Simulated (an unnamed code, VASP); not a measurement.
## Two plane-wave programs on Pd

```
Pd
1.0
     2.74505    0.00000    0.00000
    -1.37252    2.37728    0.00000
     0.00000    0.00000    9.05203
Pd
4
Direct
  0.00000 0.00000 0.00000
  0.00000 0.00000 0.50000
  0.33333 0.66667 0.25000
  0.66667 0.33333 0.75000
```

Alike in both runs: task single point; functional LDA; k mesh 15 × 15 × 4; occupations fermi-dirac, width 0.1 eV; no spin polarisation.

|  | VASP | unnamed code |
| --- | --- | --- |
| version | VASP 6.6.1 | unnamed code |
| potentials or method | VASP PAW LDA potentials, release 64 (Pd), cutoff 520 eV | plane waves (420 eV) with PAW, scalar-relativistic |
| valence electrons in the cell | 40 | 72 |

|  | VASP | unnamed code | unnamed code less VASP |
| --- | --- | --- | --- |
| pressure (GPa) | -7.7 | -7.9 | -0.25 |
| traceless stress, the component that is largest in VASP (GPa) | -0.09 | -0.06 | +0.035 |

LDA's correlation is that of Perdew and Zunger in VASP and of Perdew and Wang (1992) in the unnamed code. VASP's potentials hold 40 valence electrons a cell and the unnamed code's 72, so a difference there can come from the potentials and not from the codes.

Run times:

- unnamed code: 2.6 s of wall time on 2 threads of an Intel Xeon 6975P-C (Granite Rapids).

Each run was timed once on a host shared with other jobs, which can slow it. A run may also have computed things that aren't shown. The unnamed code was a development build.
